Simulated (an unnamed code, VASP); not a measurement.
## GaN in VASP and in the unnamed code

```xyz
2
Lattice="0.0000 2.2230 2.2230 2.2230 0.0000 2.2230 2.2230 2.2230 0.0000" Properties=species:S:1:pos:R:3 pbc="T T T"
Ga    0.0000    0.0000    0.0000
N     1.1115    1.1115    1.1115
```

Alike in both runs: task single point; functional BHLYP; k mesh 5 × 5 × 5; occupations fermi-dirac, width 0.05 eV; no spin polarisation.

|  | VASP | unnamed code |
| --- | --- | --- |
| version | VASP 6.6.1 | unnamed code |
| potentials or method | VASP PAW PBE potentials, release 64 (Ga_d, N_h) | unnamed-code PAW |
| plane-wave cutoff (eV) | 1000 | 420 |
| valence electrons in the cell | 18 | 18 |

|  | VASP | unnamed code | unnamed code less VASP |
| --- | --- | --- | --- |
| gap on the k mesh at the Fermi level (eV) | 6.36 | 6.29 | -0.062 |
| least direct gap on the mesh (eV) | 6.36 | 6.29 | -0.062 |

VASP's potentials were made for PBE, not for BHLYP.

The k mesh is coarse, so the values compare programs but aren't converged. Noted on the unnamed code's run: odd divisions of the mesh miss points on the zone boundary, where band edges often lie, so the gap on the mesh can be too wide.

Cost of the runs:

- unnamed code: 6.8 s of wall time on 2 threads of an Arm Neoverse V2, started by `dft run input.yaml --threads 2 --pin off --max-ram 5632MiB --backend cpu --events-out ev --progress --plain --runs-dir out`.

Each time is that of a single run on a host shared with other jobs, which can slow it. A time includes anything else that the run computed. The unnamed code was a development build. These times show the scale of the cost.
